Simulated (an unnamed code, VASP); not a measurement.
# TePt in VASP and in the unnamed code

```
Te Pt
1.0
     4.19830    0.00000    0.00000
    -2.09915    3.63583    0.00000
     0.00000    0.00000    5.50407
Te Pt
2 2
Direct
  0.29808 0.66667 0.25000
  0.70192 0.33333 0.75000
  0.96063 0.00000 0.00000
  0.03937 0.00000 0.50000
```

Change from the starting cell: mode 4 frozen in at -0.165 Å and mode 7 at -0.148 Å (largest displacements).

Alike in both runs: task single point; functional LDA; k mesh 12 × 12 × 8; occupations gaussian, width 0.15 eV; no spin polarisation.

|  | VASP | unnamed code |
| --- | --- | --- |
| version | VASP 6.6.1 | unnamed code |
| potentials or method | VASP PAW LDA potentials, release 64 (Te, Pt) | scalar-relativistic, plane waves, PAW |
| plane-wave cutoff (eV) | 500 | 420 |
| valence electrons in the cell | 32 | 68 |

|  | VASP | unnamed code | unnamed code less VASP |
| --- | --- | --- | --- |
| gap on the k mesh at the Fermi level (eV) | none | none | - |
| pressure (GPa) | 2.3 | 2.1 | -0.26 |
| traceless stress, the component that is largest in VASP (GPa) | -1.69 | -1.56 | +0.124 |
| rms of the force components (eV/Å) | 0.555 | 0.545 | -0.0098 |

The unnamed code warns that its potentials were made for another functional, while VASP's fit it. LDA's correlation is that of Perdew and Zunger in VASP and of Perdew and Wang (1992) in the unnamed code. Atom by atom the forces differ by 0.011 eV/Å (rms over components). A gap of «none» marks a metal or a gap that the smearing closes. VASP's potentials hold 32 valence electrons a cell and the unnamed code's 68, so a difference there can come from the potentials and not from the codes.

Spin-orbit coupling is off throughout.

Run times:

- unnamed code: 77 s of wall time on 2 threads of an Arm Neoverse V2, started by `dft run input.yaml --threads 2 --pin off --max-ram 4096MiB --backend cpu --events-out ev --progress --plain --runs-dir out`.

Each run was timed once on a shared host, so it is rough. A run may also have computed things that aren't shown. The unnamed code was a development build.
